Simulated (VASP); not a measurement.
# AsSe3 (Cmmm) in VASP: single point with PBE

Aim: the single point of AsSe3 with PBE.

Everything below comes from runs of VASP 6.6.1. Logs are shortened: lines on timing, memory, paths and dates and some standing lists are left out, and cuts for length are marked.

## (1) The cell of the first run

The typed cell holds 4 atoms: a = 4.866 Å, b = 4.866 Å, c = 3.416 Å, α = 90.00°, β = 90.00°, γ = 89.99°.

The cell was generated, and may not be a known phase.

## (2) Single point, PBE

INCAR reads:

```
SYSTEM = AsSe3
PREC = Accurate
ENCUT = 500
EDIFF = 1E-6
ISMEAR = 0
SIGMA = 0.2
LREAL = .FALSE.
LASPH = .TRUE.
NELM = 120
ALGO = Normal
ISIF = 2
LWAVE = .FALSE.
LCHARG = .TRUE.
GGA = PE
LELF = .TRUE.
LVHAR = .TRUE.
NBANDS = 20
GGA_COMPAT = .FALSE.
```

KPOINTS reads:

```
Automatic mesh
0
G
  4 4 6
  0 0 0
```

POSCAR reads:

```
AsSe3
1.0
    3.4407487560     -3.4401850790      0.0000000000
    3.4407487560      3.4401850790      0.0000000000
    0.0000000000      0.0000000000      3.4160312447
As Se
1 3
Direct
    0.0000000000      0.0000000000      0.0000000000
    0.5000000000      0.5000000000      0.0000000000
    0.0000000000      0.5000000000      0.5000000000
    0.5000000000      0.0000000000      0.5000000000
```

Potentials or basis: VASP PAW PBE potentials, release 64 (As, Se).

The run is started by

```console
$ cat potpaw_PBE.64/As/POTCAR potpaw_PBE.64/Se/POTCAR > POTCAR
$ mpirun -np 1 vasp_std > vasp.out
```

OUTCAR:

```text
SYSTEM = AsSe3
   PREC = Accurate
   ENCUT = 500
   EDIFF = 1E-6
   ISMEAR = 0
   LREAL = .FALSE.
   LASPH = .TRUE.
   NELM = 120
   ISIF = 2
   GGA = PE

 ion  position               nearest neighbor table
   1  0.000  0.000  0.000-
   2  0.500  0.500  0.000-
   3  0.000  0.500  0.500-
   4  0.500  0.000  0.500-

  LATTYP: Found a base centered orthorhombic cell.
 ALAT       =     6.8803701580
 B/A-ratio  =     1.0001638508
 C/A-ratio  =     0.4964894571

  Lattice vectors:

 A1 = (  -3.4407487560,  -3.4401850790,   0.0000000000)
 A2 = (   3.4407487560,  -3.4401850790,   0.0000000000)
 A3 = (   0.0000000000,   0.0000000000,   3.4160312447)

Analysis of symmetry for initial positions (statically):
=====================================================================
 Subroutine PRICEL returns:
 Original cell was already a primitive cell.

 Routine SETGRP: Setting up the symmetry group for a
 base centered orthorhombic supercell.

 Subroutine GETGRP returns: Found  8 space group operations
 (whereof  8 operations were pure point group operations)
 out of a pool of  8 trial point group operations.

The static configuration has the point symmetry D_2h.

Analysis of symmetry for dynamics (positions and initial velocities):
=====================================================================
 Subroutine PRICEL returns:
 Original cell was already a primitive cell.

 Routine SETGRP: Setting up the symmetry group for a
 base centered orthorhombic supercell.

 Subroutine GETGRP returns: Found  8 space group operations
 (whereof  8 operations were pure point group operations)
 out of a pool of  8 trial point group operations.

The dynamic configuration has the point symmetry D_2h.

 Subroutine INISYM returns: Found  8 space group operations
 (whereof  8 operations are pure point group operations),
 and found     1 'primitive' translations

----------------------------------------------------------------------------------------

                                     Primitive cell

  volume of cell :      80.8698

  direct lattice vectors                    reciprocal lattice vectors
     3.440748756 -3.440185079  0.000000000     0.145317207 -0.145341018  0.000000000
     3.440748756  3.440185079  0.000000000     0.145317207  0.145341018  0.000000000
     0.000000000  0.000000000  3.416031245     0.000000000  0.000000000  0.292737369

  length of vectors
     4.865554992  4.865554992  3.416031245     0.205526402  0.205526402  0.292737369

  position of ions in fractional coordinates (direct lattice)
     0.000000000  0.000000000  0.000000000
     0.500000000  0.500000000  0.000000000
     0.000000000  0.500000000  0.500000000
     0.500000000  0.000000000  0.500000000

  ion indices of the primitive-cell ions
   primitive index   ion index
                 1           1
                 2           2
                 3           3
                 4           4

----------------------------------------------------------------------------------------

 KPOINTS: Automatic mesh

Automatic generation of k-mesh.
 Grid dimensions read from file:
 generate k-points for:    4    4    6

 Generating k-lattice:

  Cartesian coordinates                     Fractional coordinates (reciprocal lattice)
     0.036329302 -0.036335254  0.000000000     0.250000000  0.000000000  0.000000000
     0.036329302  0.036335254  0.000000000     0.000000000  0.250000000  0.000000000
     0.000000000  0.000000000  0.048789562     0.000000000  0.000000000  0.166666667

  Length of vectors
     0.051381601  0.051381601  0.048789562

  Shift w.r.t. Gamma in fractional coordinates (k-lattice)
     0.000000000  0.000000000  0.000000000

 Subroutine IBZKPT returns following result:
 ===========================================

 Found     28 irreducible k-points:

 Following reciprocal coordinates:
            Coordinates               Weight
  0.000000  0.000000  0.000000      1.000000
  0.250000 -0.000000  0.000000      4.000000
  0.500000 -0.000000  0.000000      2.000000
  0.250000  0.250000  0.000000      2.000000
  0.500000  0.250000  0.000000      4.000000
 -0.250000  0.250000  0.000000      2.000000
[... 16 lines left out ...]
  0.250000 -0.000000  0.500000      4.000000
  0.500000 -0.000000  0.500000      2.000000
 [... further k-points ...]
   k-points           NKPTS =     28   k-points in BZ     NKDIM =     28   number of bands    NBANDS=     20
   number of dos      NEDOS =    301   number of ions     NIONS =      4
   total plane-waves  NPLWV =  36288
   dimension x,y,z NGX =    36 NGY =   36 NGZ =   28
   dimension x,y,z NGXF=    72 NGYF=   72 NGZF=   56
   ions per type =               1   3
   NGX,Y,Z   is equivalent  to a cutoff of  12.30, 12.30, 13.63 a.u.
   NGXF,Y,Z  is equivalent  to a cutoff of  24.60, 24.60, 27.25 a.u.
 SYSTEM =  AsSe3
   PREC   = accura    normal or accurate (medium, high low for compatibility)
   ISTART =      0    job   : 0-new  1-cont  2-samecut
   ICHARG =      2    charge: 1-file 2-atom 10-const
   ISPIN  =      1    spin polarized calculation?
   LNONCOLLINEAR =      F non collinear calculations
   LSORBIT =      F    spin-orbit coupling
   LASPH  =      T    aspherical Exc in radial PAW
   ENCUT  =  500.0 eV  36.75 Ry    6.06 a.u.   8.87  8.87  6.23*2*pi/ulx,y,z
   NELM   =    120;   NELMIN=  2; NELMDL= -5     # of ELM steps
   EDIFF  = 0.1E-05   stopping-criterion for ELM
   LREAL  =      F    real-space projection
   EDIFFG = 0.1E-04   stopping-criterion for IOM
   NSW    =      0    number of steps for IOM
   IBRION =     -1    ionic relax: 0-MD 1-quasi-New 2-CG
   NFREE  =      0    steps in history (QN), initial steepest desc. (CG)
   ISIF   =      2    stress and relaxation
   ISYM   =      2    0-nonsym 1-usesym 2-fastsym
   POTIM  = 0.5000    time-step for ionic-motion
   TEBEG  =    0.0;   TEEND  =   0.0 temperature during run
   PSTRESS=    0.0 pullay stress
   NELECT =      23.0000    total number of electrons
   NUPDOWN=      -1.0000    fix difference up-down
   EMIN   =  10.00;   EMAX   =-10.00  energy-range for DOS
   EFERMI =   0.00;   METHOD = LEGACY
   ISMEAR =     0;   SIGMA  =   0.20  broadening in eV -4-tet -1-fermi 0-gaus
   EFERMI_NEDOS =   21; number of points for ismear=-14 and -15
   IALGO  =     38    algorithm
   IMIX   =      4    mixing-type and parameters
     AMIX     =   0.40;   BMIX     =  1.00
     AMIX_MAG =   1.60;   BMIX_MAG =  1.00
  volume/ion in A,a.u.               =      20.22       136.43
  Fermi-wavevector in a.u.,A,eV,Ry     =   1.076602  2.034483 15.770135  1.159072
  Thomas-Fermi vector in A             =   2.212491
   LORBIT       =      0    0 simple, 1 ext, 2 COOP (PROOUT), +10 PAW based schemes
   GGA     = PE    functional components
   LHFCALC =     F    Hartree Fock is set to
   AEXX    =    0.0000 exact exchange contribution
   IVDW    =     0    specifies the selected vdW correction
   LEPSILON=     F    determine dielectric tensor
   LRPA    =     F    only Hartree local field effects (RPA)
 non-spin polarized calculation
 Gauss-broadening in eV      SIGMA  =   0.20
  energy-cutoff  :      500.00
  volume of cell :       80.87
 maximum number of plane-waves:      2100
   NGX = 17   NGY = 17   NGZ = 13

 number of electron      23.0000005 magnetization

 Free energy of the ion-electron system (eV)
  ---------------------------------------------------
  ext. energy  EPLUGINS =         0.00000000
  ---------------------------------------------------
  free energy    TOTEN  =       -13.14269862 eV

  energy without entropy =      -13.07120387  energy(sigma->0) =      -13.10695124

 E-fermi :   5.7119     XC(G=0): -10.5882

 val. band max:        5.7107321399   @ k =   0.0000   0.0000   0.5000
 cond. band min:       5.7274693272   @ k =   0.5000   0.5000   0.5000
 fundamental gap:      0.0167371873
 Fermi energy:         5.7118973410

 k-point     1 :       0.0000    0.0000    0.0000
  band No.  band energies     occupation
      1     -10.2530      2.00000
      2      -7.0215      2.00000
      3      -6.2861      2.00000
      4      -3.3665      2.00000
      5      -0.9168      2.00000
      6      -0.9168      2.00000
[... 12 lines left out ...]
     19      12.6096      0.00000
     20      12.8706      0.00000

 k-point     2 :       0.2500   -0.0000    0.0000
  band No.  band energies     occupation
      1      -9.9387      2.00000
      2      -7.6025      2.00000
      3      -6.3474      2.00000
      4      -3.9270      2.00000
      5      -0.5810      2.00000
      6       0.6314      2.00000
[... 12 lines left out ...]
     19      13.1753      0.00000
     20      13.8846      0.00000

 k-point     3 :       0.5000   -0.0000    0.0000
  band No.  band energies     occupation
      1      -9.2810      2.00000
      2      -8.6151      2.00000
      3      -6.1173      2.00000
      4      -4.4840      2.00000
      5       0.2102      2.00000
      6       0.6122      2.00000
[... 12 lines left out ...]
     19      14.3675      0.00000
     20      14.7435      0.00000

 k-point     4 :       0.2500    0.2500    0.0000
  band No.  band energies     occupation
      1      -9.6278      2.00000
      2      -7.5714      2.00000
      3      -6.9488      2.00000
      4      -4.6159      2.00000
      5       0.8316      2.00000
      6       0.9378      2.00000
[... 12 lines left out ...]
     19      13.9573      0.00000
     20      14.1640      0.00000

 k-point     5 :       0.5000    0.2500    0.0000
  band No.  band energies     occupation
      1      -8.9698      2.00000
      2      -8.3655      2.00000
      3      -6.8475      2.00000
      4      -5.3148      2.00000
      5       1.3913      2.00000
      6       1.9989      2.00000
[... 12 lines left out ...]
     19      14.6796      0.00000
     20      14.8163      0.00000

 k-point     6 :      -0.2500    0.2500    0.0000
  band No.  band energies     occupation
      1      -9.6276      2.00000
      2      -7.5718      2.00000
      3      -6.9491      2.00000
      4      -4.6153      2.00000
      5       0.8324      2.00000
      6       0.9386      2.00000
[... 12 lines left out ...]
     19      13.9581      0.00000
     20      14.1647      0.00000

 k-point     7 :       0.5000    0.5000    0.0000
  band No.  band energies     occupation
      1      -8.1613      2.00000
      2      -7.9962      2.00000
      3      -7.9955      2.00000
      4      -6.1174      2.00000
      5       3.4390      2.00000
      6       3.6726      2.00000
[... 12 lines left out ...]
     19      12.7316      0.00000
     20      12.7406      0.00000
[... 277 lines left out ...]
 k-point    20 :      -0.2500    0.2500    0.3333
  band No.  band energies     occupation
      1      -8.5592      2.00000
      2      -6.9411      2.00000
      3      -6.7277      2.00000
      4      -4.7233      2.00000
      5       0.1762      2.00000
      6       0.4364      2.00000
[... 12 lines left out ...]
     19      15.0532      0.00000
     20      15.2694      0.00000

 k-point    21 :       0.5000    0.5000    0.3333
  band No.  band energies     occupation
      1      -7.4771      2.00000
      2      -7.2971      2.00000
      3      -7.2963      2.00000
      4      -5.1194      2.00000
      5      -0.2063      2.00000
      6      -0.0398      2.00000
[... 12 lines left out ...]
     19      13.4133      0.00000
     20      13.9451      0.00000

 k-point    22 :       0.0000    0.0000    0.5000
  band No.  band energies     occupation
      1      -7.9631      2.00000
      2      -7.6516      2.00000
      3      -6.3019      2.00000
      4      -4.5204      2.00000
      5       1.8580      2.00000
      6       1.9029      2.00000
[... 12 lines left out ...]
     19      19.2817      0.00000
     20      19.3812      0.00000

 k-point    23 :       0.2500   -0.0000    0.5000
  band No.  band energies     occupation
      1      -7.7353      2.00000
      2      -7.5077      2.00000
      3      -6.5477      2.00000
      4      -4.7143      2.00000
      5       0.6823      2.00000
      6       0.7092      2.00000
[... 12 lines left out ...]
     19      15.7077      0.00000
     20      15.7815      0.00000

 k-point    24 :       0.5000   -0.0000    0.5000
  band No.  band energies     occupation
      1      -7.3360      2.00000
      2      -7.1588      2.00000
      3      -7.1504      2.00000
      4      -4.9545      2.00000
      5       0.6020      2.00000
      6       0.9040      2.00000
[... 12 lines left out ...]
     19      14.6986      0.00000
     20      14.9740      0.00000

 [... further k-points ...]
[... 5 lines left out ...]
  --------------------------------------------------------------------------------------
  -------------------------------------------------------------------------------------
  Total       -0.2813293     -0.2774146     -0.0463010      0.0000000      0.0000000      0.0000000
  in kB       -5.5736404     -5.4960839     -0.9173055      0.0000000      0.0000000      0.0000000
  external PRESSURE =      -3.9956766 kB  Pullay stress =       0.0000000 kB

 VOLUME and BASIS-vectors are now :
 -----------------------------------------------------------------------------
  energy-cutoff  :      500.00
  volume of cell :       80.87
      direct lattice vectors                 reciprocal lattice vectors
     3.440748756 -3.440185079  0.000000000     0.145317207 -0.145341018  0.000000000
     3.440748756  3.440185079  0.000000000     0.145317207  0.145341018  0.000000000
     0.000000000  0.000000000  3.416031245     0.000000000  0.000000000  0.292737369

 POSITION                                       TOTAL-FORCE (eV/Angst)
 -----------------------------------------------------------------------------------
      0.00000      0.00000      0.00000         0.000000      0.000000      0.000000
      3.44075      0.00000      0.00000         0.000000     -0.000000      0.000000
      1.72037      1.72009      1.70802        -0.000000      0.000000      0.000000
      1.72037     -1.72009      1.70802        -0.000000      0.000000      0.000000
 -----------------------------------------------------------------------------------
    total drift:                                0.000000      0.000000      0.000000

  FREE ENERGIE OF THE ION-ELECTRON SYSTEM (eV)
  ---------------------------------------------------
  free  energy   TOTEN  =       -13.1426986191 eV

  energy  without entropy=      -13.0712038702  energy(sigma->0) =      -13.10695124
```

It took 44 s on 1 thread of Intel Xeon (Emerald Rapids), shared host; peak memory 0.19 GiB.

Results:

```yaml
Free_energy: -13.1427 eV
Pressure: -0.4 GPa
Band_gap_on_the_k_mesh: zero (an odd number of electrons rules out a gap without spin polarisation)
```

Stress tensor (GPa, compression positive):
```
-0.56  0.00  0.00
 0.00 -0.55  0.00
 0.00  0.00 -0.09
```

Caveat: an odd number of electrons without spin polarisation forces a metal; a magnetic or distorted state may lie lower.
